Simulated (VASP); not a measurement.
Crystal: Nb.

```
Nb
1.0
     2.67388    0.00000    0.00000
     0.00000    2.67388    0.00000
     0.00000    0.00000    2.67388
Nb
1
Direct
  0.00000 0.00000 0.00000
```

This isn't the form of Nb at room conditions, which is bcc.

| Quantity | Value |
| --- | --- |
| Program | VASP 6.6.1 |
| Task | relaxation of cell and atoms |
| Functional | r2SCAN |
| Potentials or basis | VASP PAW PBE potentials, release 64 (Nb_sv) |
| Cutoff | 600 eV |
| k mesh | 6 × 6 × 6 |
| Occupations | gaussian, width 0.1 eV |
| Spin | no spin polarisation |

At the start: pressure 9.6 GPa; volume 19.12 Å³/atom.

Problem. Where does the relaxation end?

Solution. Over 3 steps the energy falls by 33.7 meV/atom and the volume is 20.34 Å³/atom (+6.4 %); space group Pm-3m (No. 221, to 0.1 Å) before and after.

Step by step:
```
step  energy change (eV)  largest force (eV/Å)  pressure (GPa)  volume (Å³)
   1              0.0000                0.0000            9.59        19.12
   2              0.0512                0.0000          -11.57        22.46
   3             -0.0337                0.0000           -0.24        20.34
```

Final structure:
```
CELL_PARAMETERS angstrom
2.72968 0.00000 0.00000
0.00000 2.72968 0.00000
0.00000 0.00000 2.72968
ATOMIC_POSITIONS crystal
Nb 0.00000 0.00000 0.00000
```

Caveat: the k points lie up to 0.38 Å⁻¹ apart in the final cell, too coarse for converged energies and pressures of a metal; the PAW data sets were made with another functional, which shifts forces and pressure a little.

Time and hardware: the r2SCAN cell relaxation behind this took 42 s of wall time on one MPI rank of AMD EPYC 9R45 (Zen 5). Command: `mpirun -np 1 vasp_std > vasp.out`. The host was shared with other jobs, which can slow a run.
